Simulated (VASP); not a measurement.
Set up this calculation in VASP 6.6.1, as the native input.

* Task: single point
* Functional: PBE
* Potentials or basis: VASP PAW PBE potentials, release 64 (Li_sv, O)
* Cutoff: 750 eV
* k mesh: 6 × 6 × 6
* Occupations: gaussian, width 0.1 eV
* Spin: collinear spin, ferromagnetic start
* Starting moments: [0.0, 0.0, 1.0] μB
* Dipole correction: no
* Further INCAR settings: ALGO = Normal; EDIFF = 1e-06; NBANDS = 17

The structure of Li2O lies in POSCAR:

```
Li2O
1.0
    1.6632035400      0.9602510100      5.4320000000
   -1.6632035400      0.9602510100      5.4320000000
    0.0000000000     -1.9205020200      5.4320000000
Li O
2 1
Direct
    0.0000000000      0.0000000000      0.0000000000
    0.5000000000      0.5000000000      0.5000000000
    0.3750000000      0.3750000000      0.3750000000
```

This cell differs from its parent crystal: atoms taken out.

These files were run (other wordings do the same):

INCAR

```
PREC     = Accurate       # precision mode
ENCUT    = 750            # plane-wave cutoff, eV
EDIFF    = 1E-6           # SCF threshold, eV
ISMEAR   = 0              # smearing method
SIGMA    = 0.1            # smearing width, eV
LREAL    = F              # projectors in reciprocal space
LASPH    = T              # aspherical terms in the spheres
NELM     = 200            # most SCF steps
ALGO     = Normal         # electronic algorithm
ISIF     = 2              # what is computed and relaxed
LWAVE    = F              # write WAVECAR
LCHARG   = F              # write CHGCAR
ISPIN    = 2              # spin polarisation
MAGMOM   = 0 0 1          # initial moments
LORBIT   = 11             # projections on sites
GGA      = PE             # functional
NBANDS   = 17             # bands
GGA_COMPAT= F
```

KPOINTS

```
Automatic mesh
0
Gamma
  6 6 6
```

Potentials or basis: VASP PAW PBE potentials, release 64 (Li_sv, O).

The run is started by

```console
$ cat potpaw_PBE.64/Li_sv/POTCAR potpaw_PBE.64/O/POTCAR > POTCAR
$ mpirun -np 1 vasp_std > vasp.out
```

It gave:

```
Pressure                                              : -7.0 GPa
Largest force                                         : 1.638 eV/Å
Net moment                                            : 0.21 μB per cell
Site moments                                          : Li -0.00; O +0.18 μB
Valence electrons inside the program's atomic spheres : Li 2.07, 2.05; O 4.86
```

Caveat: the k points lie up to 0.37 Å⁻¹ apart; the cell differs from its parent crystal (atoms taken out); forces of over 1 eV/Å act on the atoms, so gaps and moduli don't describe the material at rest.

Run time: 3.3 min on 1 thread of Intel(R) Xeon(R) 6975P-C (Granite Rapids) (shared host), peak memory 0.5 GiB.
